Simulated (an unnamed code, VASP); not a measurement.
# One calculation of TiTeSe, two programs

The input POSCAR:

```
TiTeSe
1.0
    3.6320365957      0.0000000000      0.0000000000
   -1.8160182979      3.1454359594      0.0000000000
    0.0000000000      0.0000000000     31.2814271632
Ti Se Te
1 1 1
Direct
    0.3333333333      0.6666666667      0.2921917649
    0.6666666667      0.3333333333      0.3388938767
    0.6666666667      0.3333333333      0.2320463332
```

Contents of INCAR.step1:

```
  ALGO = Normal
  DIPOL = 0.5 0.5 0.288
  EDIFF = 1E-5
  ENCUT = 440
  GGA = PE
  GGA_COMPAT = False
  IDIPOL = 3
  ISMEAR = 0
  LASPH = True
  LCHARG = False
  LDIPOL = True
  LREAL = False
  LWAVE = True
  NBANDS = 19
  NELM = 120
  NELMDL = -8
  PREC = Accurate
  SIGMA = 0.01
```

Contents of INCAR.step2:

```
  ALGO = Normal
  DIPOL = 0.5 0.5 0.288
  EDIFF = 1E-6
  ENCUT = 440
  GGA_COMPAT = False
  IDIPOL = 3
  ISIF = 2
  ISMEAR = 0
  ISTART = 1
  LASPH = True
  LCHARG = False
  LDIPOL = True
  LMIXTAU = True
  LREAL = False
  LWAVE = False
  METAGGA = R2SCAN
  NBANDS = 19
  NELM = 120
  PREC = Accurate
  SIGMA = 0.01
```

KPOINTS

```
k-points
0
Gamma
  12 12 1
```

Input for the unnamed code:

```yaml
crystal:
  lattice:
    - [3.6320365957, 0.0, 0.0]
    - [-1.8160182979, 3.1454359594, 0.0]
    - [0.0, 0.0, 31.2814271632]
  atoms:
    - { symbol: Ti, position: [0.3333333333, 0.6666666667, 0.2921917649] }
    - { symbol: Se, position: [0.6666666667, 0.3333333333, 0.3388938767] }
    - { symbol: Te, position: [0.6666666667, 0.3333333333, 0.2320463332] }
  periodic: [true, true, false]
kpoints:
  mp_grid: { grid: [12, 12, 1] }
  band_path:
    path:
      - [0.0, 0.0, 0.0]
      - [0.5, 0.0, 0.0]
      - [0.3333333333, 0.3333333333, 0.0]
      - [0.0, 0.419271, 0.0]
      - [0.0, 0.4166666667, 0.0]
    npoints: 1
hamiltonian:
  xc: r2scan
scf:
  occupations: { method: fixed }
  n_extra_bands: 4
output:
  forces: true
  stress: true
  eigenvalues: true
```

Alike in both runs: task single point; functional r2SCAN; k mesh 12 × 12 × 1; no spin polarisation.

|  | VASP | unnamed code |
| --- | --- | --- |
| version | VASP 6.6.1 | unnamed code |
| potentials or method | VASP PAW PBE potentials, release 64 (Ti_sv, Se, Te) | plane waves, PAW |
| plane-wave cutoff (eV) | 440 | 500 |
| occupations | gaussian, width 0.01 eV | fixed |
| valence electrons in the cell | 24 | 44 |

VASP gave:

| Quantity | Value |
| --- | --- |
| gap on the k mesh at the Fermi level (eV) | 0.49 |
| rms of the force components (eV/Å) | 0.015 |

Question: Which values does the unnamed code return?

Answer: gap on the k mesh at the Fermi level (eV): 0.49; rms of the force components (eV/Å): 0.000.

VASP's potentials were made for PBE, not for r2SCAN. Atom by atom the forces differ by 0.014 eV/Å (rms over components). VASP's potentials hold 24 valence electrons a cell and the unnamed code's 44, so a difference there can come from the potentials and not from the codes.

Spin-orbit coupling is off throughout.

Cost of the runs:

|  | unnamed code | VASP |
| --- | --- | --- |
| wall time | 30 s | not given |
| run on | 2 threads | 1 core |
| processor | Arm Neoverse V1 | Intel Xeon 6975P-C (Granite Rapids) |
| launch command | `dft run input.yaml --threads 2 --pin off --max-ram 2764MiB --backend cpu --events-out ev --progress --plain --runs-dir out` | `mpirun -np 1 vasp_std > vasp.out` |

Each run was timed once on a shared host, so it is rough. A run may also have computed things that aren't shown. The unnamed code was a development build.
